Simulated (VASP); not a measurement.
Wanted: the native input for a VASP 6.6.1 run.

```
Task                   : single point
Functional             : PBEsol
Potentials or basis    : VASP PAW PBE potentials, release 64 (Br)
Cutoff                 : 500 eV
k mesh                 : 6 × 6 × 4
Occupations            : gaussian, width 0.1 eV
Spin                   : no spin polarisation
Dipole correction      : no
Further INCAR settings : ALGO = Normal; EDIFF = 1e-06; NBANDS = 14
```

The structure of Br lies in POSCAR:

```
Br
1.0
    3.6634720995      0.0000000000      0.0000000000
   -1.8317360498      3.1726599042      0.0000000000
    0.0000000000      0.0000000000      5.9460092332
Br
2
Direct
    0.3333333333      0.6666666667      0.2500000000
    0.6666666667      0.3333333333      0.7500000000
```

These files were run (other wordings do the same):

INCAR

```
SYSTEM = Br
ALGO = Normal ; EDIFF = 1E-6
ENCUT = 500 ; GGA = PS
GGA_COMPAT = .FALSE. ; ISIF = 2
ISMEAR = 0 ; LASPH = .TRUE.
LCHARG = .FALSE. ; LREAL = .FALSE.
LWAVE = .FALSE. ; NBANDS = 14
NELM = 120 ; PREC = Accurate
SIGMA = 0.1
```

KPOINTS

```
k-points
0
G
  6 6 4
  0 0 0
```

Potentials or basis: VASP PAW PBE potentials, release 64 (Br).

The run is started by

```sh
$ cat potpaw_PBE.64/Br/POTCAR > POTCAR
$ mpirun -np 1 vasp_std > vasp.out
```

It gave:

```
Pressure               : -5.2 GPa
Band gap on the k mesh : zero (bands 7 and 8 overlap by 1.38 eV)
```

Caveat: the cell stands under tension; the PAW data sets were made with another functional, which shifts forces and pressure a little; this functional lacks dispersion, which binds layers or chains, so the pressure and a relaxed spacing across them are unreliable.

It took 23 s on 1 thread of Intel Xeon 8481C (shared host), peak memory 0.18 GiB.
